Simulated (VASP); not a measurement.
Crystal: CdHg2Se3.

```xyz
6
Lattice="-2.1250 2.1250 9.0155 2.1250 -2.1250 9.0155 2.1250 2.1250 -9.0155" Properties=species:S:1:pos:R:3 pbc="T T T"
Cd    0.0000    0.0000    9.0155
Hg    0.0000    0.0000   15.0259
Hg    0.0000    0.0000    3.0052
Se    2.1250    0.0000    4.5078
Se    0.0000    2.1250    1.5026
Se    0.0000    2.1250    7.5129
```

```yaml
Program: VASP 6.6.1
Task: relaxation of cell and atoms
Functional: PBE
Potentials_or_basis: VASP PAW PBE potentials, release 64 (Cd, Hg, Se)
Cutoff: 600 eV
k_mesh: 6 × 6 × 6
Occupations: gaussian, width 0.1 eV
Spin: no spin polarisation
```

At the start: pressure 6.8 GPa; volume 27.14 Å³/atom.

Question: Where does the relaxation end?

Answer: Over 7 steps the energy falls by 64.3 meV/atom and the volume is 30.48 Å³/atom (+12.3 %); space group I-4m2 (No. 119, to 0.1 Å) before and after.

Step by step:
```
step  energy change (eV)  largest force (eV/Å)  pressure (GPa)  volume (Å³)
   1              0.0000                0.2145            6.79       162.84
   2             -0.3370                0.0685           -1.73       191.46
   3             -0.3839                0.0948            0.02       183.00
   4             -0.3838                0.0933           -0.08       183.42
   5             -0.3846                0.0663           -0.07       183.40
   6             -0.3855                0.0429           -0.06       183.33
   7             -0.3858                0.0244            0.05       182.87
```

Final structure:
```
CELL_PARAMETERS angstrom
-2.21103 2.21103 9.35183
2.21103 -2.21103 9.35183
2.21103 2.21103 -9.35183
ATOMIC_POSITIONS crystal
Cd 0.50000 0.50000 0.00000
Hg 0.83368 0.83368 0.00000
Hg 0.16632 0.16632 0.00000
Se 0.25000 0.75000 0.50000
Se 0.58199 0.08199 0.50000
Se 0.91801 0.41801 0.50000
```

Timing: the PBE cell relaxation behind this (6 atoms in its input) took 47 min of wall time on one MPI rank of Intel Xeon Platinum 8488C (Sapphire Rapids). Launch command: `mpirun -np 1 vasp_std > vasp.out`. The host was shared with other jobs.
